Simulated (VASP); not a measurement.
# CdO (Fm-3m) in VASP: a series of runs, part 2 of 2

VASP 6.6.1.

## Step 3: Elastic constants, PBEsol

This run uses another cell than the first one, of 12.57 Å³/atom.

Input file INCAR:

```
SYSTEM = CdO
PREC = Accurate
ENCUT = 600
EDIFF = 1E-8
ISMEAR = -1
SIGMA = 0.05
LREAL = .FALSE.
LASPH = .TRUE.
NELM = 120
ALGO = Normal
ISIF = 3
LWAVE = .FALSE.
LCHARG = .FALSE.
GGA = PS
IBRION = 6
NFREE = 2
POTIM = 0.015
NSW = 1
GGA_COMPAT = .FALSE.
```

Input file KPOINTS:

```
Automatic mesh
0
G
  18 18 18
  0 0 0
```

Input file POSCAR:

```
CdO
1.0
    0.0000000000      2.3250950141      2.3250950141
    2.3250950141      0.0000000000      2.3250950141
    2.3250950141      2.3250950141      0.0000000000
Cd O
1 1
Direct
    0.0000000000      0.0000000000      0.0000000000
    0.5000000000      0.5000000000      0.5000000000
```

Potentials or basis: VASP PAW PBE potentials, release 64 (Cd, O).

The run is started by

```
cat potpaw_PBE.64/Cd/POTCAR potpaw_PBE.64/O/POTCAR > POTCAR
mpirun -np 1 vasp_std > vasp.out
```

OUTCAR:

```text
SYSTEM = CdO
   PREC = Accurate
   ENCUT = 600
   EDIFF = 1E-8
   ISMEAR = -1
   LREAL = .FALSE.
   LASPH = .TRUE.
   NELM = 120
   ISIF = 3
   GGA = PS
   IBRION = 6
   NFREE = 2
   POTIM = 0.015
   NSW = 1

 ion  position               nearest neighbor table
   1  0.000  0.000  0.000-   2 2.33   2 2.33   2 2.33   2 2.33   2 2.33   2 2.33
   2  0.500  0.500  0.500-   1 2.33   1 2.33   1 2.33   1 2.33   1 2.33   1 2.33

  LATTYP: Found a face centered cubic cell.
 ALAT       =     4.6501900282

  Lattice vectors:

 A1 = (   0.0000000000,   2.3250950141,   2.3250950141)
 A2 = (   2.3250950141,   0.0000000000,   2.3250950141)
 A3 = (   2.3250950141,   2.3250950141,   0.0000000000)

Analysis of symmetry for initial positions (statically):
=====================================================================
 Subroutine PRICEL returns:
 Original cell was already a primitive cell.

 Routine SETGRP: Setting up the symmetry group for a
 face centered cubic supercell.

 Subroutine GETGRP returns: Found 48 space group operations
 (whereof 48 operations were pure point group operations)
 out of a pool of 48 trial point group operations.

The static configuration has the point symmetry O_h .

Analysis of symmetry for dynamics (positions and initial velocities):
=====================================================================
 Subroutine PRICEL returns:
 Original cell was already a primitive cell.

 Routine SETGRP: Setting up the symmetry group for a
[... 747 lines left out ...]
  external PRESSURE =      56.0642648 kB  Pullay stress =       0.0000000 kB
[... 17 lines left out ...]
  FREE ENERGIE OF THE ION-ELECTRON SYSTEM (eV)
  ---------------------------------------------------
  free  energy   TOTEN  =        -8.4886474335 eV

  energy  without entropy=       -8.4876385022  energy(sigma->0) =       -8.48814297

 INTERNAL STRAIN TENSORS FROM STRAINED CELLS
 ============================================

 INTERNAL STRAIN TENSOR FOR ION    1 for displacements in x,y,z  (eV/Angst):
          X           Y           Z          XY          YZ          ZX
  --------------------------------------------------------------------------------
  x     0.00000     0.00000    -0.00000     0.00000     0.00000     0.00000
  y     0.00000    -0.00000     0.00000     0.00000     0.00000     0.00000
  z    -0.00000     0.00000     0.00000     0.00000     0.00000    -0.00000

 INTERNAL STRAIN TENSORS FROM DISPLACED ATOMS
 ============================================

 INTERNAL STRAIN TENSOR FOR ION    1 for displacements in x,y,z  (eV/Angst):
          X           Y           Z          XY          YZ          ZX
  --------------------------------------------------------------------------------
  x     0.00000     0.00000     0.00000     0.00000     0.00000     0.00000
  y     0.00000     0.00000     0.00000     0.00000     0.00000     0.00000
  z     0.00000     0.00000     0.00000     0.00000     0.00000     0.00000

 INTERNAL STRAIN TENSOR FOR ION    2 for displacements in x,y,z  (eV/Angst):
          X           Y           Z          XY          YZ          ZX
  --------------------------------------------------------------------------------
  x     0.00000     0.00000     0.00000     0.00000     0.00000     0.00000
  y     0.00000     0.00000     0.00000     0.00000     0.00000     0.00000
  z     0.00000     0.00000     0.00000     0.00000     0.00000     0.00000

 Eigenvectors and eigenvalues of the dynamical matrix
 ----------------------------------------------------

   1 f  =    8.700654 THz    54.667821 2PiTHz  290.222577 cm-1    35.982997 meV
             X         Y         Z           dx          dy          dz
      0.000000  0.000000  0.000000    -0.353318    0.000000   -0.000000
      2.325095  2.325095  2.325095     0.935503    0.000000   -0.000000
[... 21 lines left out ...]
   6 f/i=    0.003073 THz     0.019307 2PiTHz    0.102499 cm-1     0.012708 meV
             X         Y         Z           dx          dy          dz
      0.000000  0.000000  0.000000     0.223857   -0.901329    0.112516
      2.325095  2.325095  2.325095     0.084546   -0.340411    0.042495

--------------------------------------------------------------------------------------------------------

 ELASTIC MODULI CONTR FROM IONIC RELAXATION (kBar)
 Direction    XX          YY          ZZ          XY          YZ          ZX
 --------------------------------------------------------------------------------
 XX           0.0000      0.0000      0.0000      0.0000      0.0000      0.0000
 YY           0.0000      0.0000      0.0000      0.0000      0.0000      0.0000
 ZZ           0.0000      0.0000      0.0000      0.0000      0.0000      0.0000
 XY           0.0000      0.0000      0.0000      0.0000      0.0000      0.0000
 YZ           0.0000      0.0000      0.0000      0.0000      0.0000      0.0000
 ZX           0.0000      0.0000      0.0000      0.0000      0.0000      0.0000
 --------------------------------------------------------------------------------

 TOTAL ELASTIC MODULI (kBar)
 Direction    XX          YY          ZZ          XY          YZ          ZX
 --------------------------------------------------------------------------------
 XX        2587.1045   1201.4413   1201.4413     -0.0000     -0.0000      0.0000
 YY        1201.4413   2587.1045   1201.4413     -0.0000     -0.0000     -0.0000
 ZZ        1201.4413   1201.4413   2587.1045      0.0000      0.0000     -0.0000
 XY          -0.0000     -0.0000      0.0000    447.9368     -0.0000     -0.0000
 YZ          -0.0000     -0.0000      0.0000     -0.0000    447.9368     -0.0000
 ZX           0.0000     -0.0000     -0.0000     -0.0000     -0.0000    447.9368
 --------------------------------------------------------------------------------
```

It took 55 min on 1 thread of Intel Xeon Platinum 8488C (Sapphire Rapids), shared host; peak memory 1.1 GiB.

What came out:

| Item | Value |
| --- | --- |
| Elastic constants C11, C12, C44 | 264, 126, 45 GPa |
| Voigt bulk modulus | 172 GPa |
| Highest phonon frequency at Γ, LO-TO splitting left out | 290 cm⁻¹ |

Phonon frequencies in cm⁻¹ (negative: imaginary):
```
              q point        frequencies
(0.000, 0.000, 0.000)  0 0 0 290 290 290
```

Elastic tensor in Voigt notation (GPa, in the Cartesian axes of the cell as first typed):
```
264 126 126   0   0   0
126 264 126   0   0   0
126 126 264   0   0   0
  0   0   0  45   0   0
  0   0   0   0  45   0
  0   0   0   0   0  45
```

Clamped-ion elastic tensor (GPa):
```
264 126 126   0   0   0
126 264 126   0   0   0
126 126 264   0   0   0
  0   0   0  45   0   0
  0   0   0   0  45   0
  0   0   0   0   0  45
```

Note on the elastic constants: the cell is under a pressure of 5.6 GPa, the mean of the first three numbers on OUTCAR's first "in kB" line. By the convention of its IBRION = 6 tables, VASP leaves the pressure out of the nine constants of the upper-left block (C11, C12, …, C33). The slopes of stress against strain, which give the moduli and decide stability, include it. So 5.6 GPa was added to those nine, and the others, such as C44, are unchanged. That makes C11 264 GPa in place of 259, and the Voigt bulk modulus 172 GPa in place of 166. The table in the OUTCAR excerpt is as VASP printed it.

Caveat: the cell is under stress, which shifts elastic constants; the PAW data sets were made with another functional, which shifts forces and pressure a little.
